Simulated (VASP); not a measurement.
Set up this calculation in VASP 6.6.1, as the native input.

```yaml
Task: single point
Functional: LDA
Potentials_or_basis: VASP PAW LDA potentials, release 64 (Na_pv, Al)
Cutoff: 500 eV
k_mesh: 6 × 6 × 6
Occupations: methfessel-paxton, width 0.1 eV
Spin: no spin polarisation
Dipole_correction: no
Further_INCAR_settings: ALGO = Normal; EDIFF = 1e-06; NBANDS = 20
```

The structure of Na3Al lies in POSCAR:

```
Na3Al
1.0
    0.0000000000      3.8330040000      3.8330040000
    3.8330040000      0.0000000000      3.8330040000
    3.8330040000      3.8330040000      0.0000000000
Na Al
3 1
Direct
    0.2500000000      0.2500000000      0.2500000000
    0.7500000000      0.7500000000      0.7500000000
    0.5000000000      0.5000000000      0.5000000000
    0.0000000000      0.0000000000      0.0000000000
```

These files were run (other wordings do the same):

INCAR

```
PREC = Accurate ; ENCUT = 500
EDIFF = 1E-6 ; ISMEAR = 1
SIGMA = 0.1 ; LREAL = False
LASPH = True ; NELM = 120
ALGO = Normal ; ISIF = 2
LWAVE = False ; LCHARG = False
NBANDS = 20 ; GGA_COMPAT = False
```

KPOINTS

```
Automatic mesh
0
Gamma
  6 6 6
```

Potentials or basis: VASP PAW LDA potentials, release 64 (Na_pv, Al).

Command:

```bash
$ cat potpaw_LDA.64/Na_pv/POTCAR potpaw_LDA.64/Al/POTCAR > POTCAR
$ mpirun -np 1 vasp_std > vasp.out
```

Results of the run:

```json
{
  "Pressure": "-1.2 GPa",
  "Band gap on the k mesh": "zero (bands 12 and 13 overlap by 1.95 eV)"
}
```

Run time: 25 s on 1 thread of Intel Xeon 8481C, on a shared host, peak memory 0.19 GiB.
